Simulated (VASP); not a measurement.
Set up this calculation in VASP 6.6.1, as the native input.

```
Task                   : single point
Functional             : PBEsol
Dispersion             : D4
Potentials or basis    : VASP PAW PBE potentials, release 64 (Sb)
Cutoff                 : 400 eV
k mesh                 : 12 × 12 × 1
Occupations            : gaussian, width 0.03 eV
Spin                   : no spin polarisation
Dipole correction      : yes
Further INCAR settings : ALGO = Normal; EDIFF = 1e-06; NBANDS = 12; NELMDL = -8
```

The structure of Sb lies in POSCAR:

```
Sb
1.0
    4.0135999030      0.0000000000      0.0000000000
   -2.0067999515      3.4758794766      0.0000000000
    0.0000000000      0.0000000000     27.1000000030
Sb
2
Direct
    0.3333333333      0.6666666667      0.2584154077
    0.6666666667      0.3333333333      0.3190753671
```

One way to write it, as run:

INCAR

```
SYSTEM = Sb
PREC = Accurate ; ENCUT = 400
EDIFF = 1E-6 ; ISMEAR = 0
SIGMA = 0.03 ; LREAL = .False.
LASPH = .True. ; NELM = 120
ALGO = Normal ; ISIF = 2
LWAVE = .False. ; LCHARG = .False.
LDIPOL = .True. ; IDIPOL = 3
DIPOL = 0.5 0.5 0.289 ; GGA = PS
IVDW = 13 ; NBANDS = 12
GGA_COMPAT = .False. ; NELMDL = -8
```

KPOINTS

```
Automatic mesh
0
Gamma
  12 12 1
  0 0 0
```

Potentials or basis: VASP PAW PBE potentials, release 64 (Sb).

The run is started by

```bash
$ cat potpaw_PBE.64/Sb/POTCAR > POTCAR
$ mpirun -np 1 vasp_std > vasp.out
```

It gave:

| Quantity | Value |
| --- | --- |
| Largest force | 0.120 eV/Å |
| Band gap on the k mesh | 1.08 eV (least direct gap 1.70 eV) |
| Dispersion energy per atom | -0.134 eV |

Caveat: the PAW data sets were made with another functional, which shifts forces and pressure a little; spin-orbit coupling is left out, which moves the levels of the heavy elements.

Wall time 110 s on 1 thread of Intel Xeon 8481C, with other jobs on the host, peak memory 0.36 GiB.
